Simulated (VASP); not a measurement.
Input of a VASP 6.6.1 run:

File INCAR:

```
SYSTEM = GaGe
  PREC = Accurate
  ENCUT = 500
  EDIFF = 1E-6
  ISMEAR = 0
  SIGMA = 0.1
  LREAL = .False.
  LASPH = .True.
  NELM = 120
  ALGO = Normal
  ISIF = 2
  LWAVE = .False.
  LCHARG = .True.
  GGA = PE
  IVDW = 13
  LELF = .True.
  LVHAR = .True.
  NBANDS = 20
  GGA_COMPAT = .False.
```

KPOINTS

```
Automatic mesh
0
Gamma
  4 4 4
  0 0 0
```

Contents of POSCAR:

```
GaGe
1.0
    0.0000000000      2.8978440000      2.8978440000
    2.8978440000      0.0000000000      2.8978440000
    2.8978440000      2.8978440000      0.0000000000
Ga Ge
1 1
Direct
    0.7500000000      0.7500000000      0.7500000000
    0.0000000000      0.0000000000      0.0000000000
```

Potentials or basis: VASP PAW PBE potentials, release 64 (Ga_d, Ge_d).

Command:

```bash
$ cat potpaw_PBE.64/Ga_d/POTCAR potpaw_PBE.64/Ge_d/POTCAR > POTCAR
$ mpirun -np 1 vasp_std > vasp.out
```

Predict the band gap on the k mesh.

zero (an odd number of electrons rules out a gap without spin polarisation).

Estimate the dispersion energy per atom.

-0.341 eV.

Estimate the pressure.

-2.6 GPa.

Caveat: the k points lie up to 0.47 Å⁻¹ apart, too coarse for converged energies and pressures of a metal; an odd number of electrons without spin polarisation forces a metal; a magnetic or distorted state may lie lower.

Run time: the PBE+D4 single point behind this (2 atoms in its input) took 9.6 s on one MPI rank of Intel Xeon Platinum 8375C (Ice Lake). The host was shared with other jobs.
